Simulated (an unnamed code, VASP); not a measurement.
## BeS in VASP and in the unnamed code

```xyz
2
Lattice="0.0000 2.3981 2.3981 2.3981 0.0000 2.3981 2.3981 2.3981 0.0000" Properties=species:S:1:pos:R:3 pbc="T T T"
Be    0.0000    0.0000    0.0000
S     1.1990    1.1990    1.1990
```

Alike in both runs: functional LDA; k mesh 8 × 8 × 8; occupations gaussian, width 0.02 eV; no spin polarisation.

The unnamed code relaxed the structure, and its values are those at the end. VASP's run is a single point on that final structure, the one shown.

|  | VASP | unnamed code |
| --- | --- | --- |
| version | VASP 6.6.1 | unnamed code |
| potentials or method | VASP PAW LDA potentials, release 64 (Be, S), cutoff 600 eV | scalar-relativistic, plane waves, PAW |
| valence electrons in the cell | 8 | 8 |

```csv
,VASP,unnamed code,unnamed code less VASP
gap on the k mesh at the Fermi level (eV),2.83,2.83,-0.006
least direct gap on the mesh (eV),5.53,5.50,-0.025
pressure (GPa),0.1,0.0,-0.09
```

LDA's correlation is that of Perdew and Zunger in VASP and of Perdew and Wang (1992) in the unnamed code.

Cost of the runs:

- unnamed code: 4 s of wall time on 2 threads of an Intel Xeon Platinum 8259CL (Skylake/Cascade Lake), started by `dft run input.yaml --threads 2 --pin off --max-ram 5120MiB --backend cpu --events-out ev --progress --plain --runs-dir out`.

Each run was timed once on a host shared with other jobs, which can slow it. The unnamed code's time covers its whole relaxation, of 5 steps. The unnamed code was a development build.
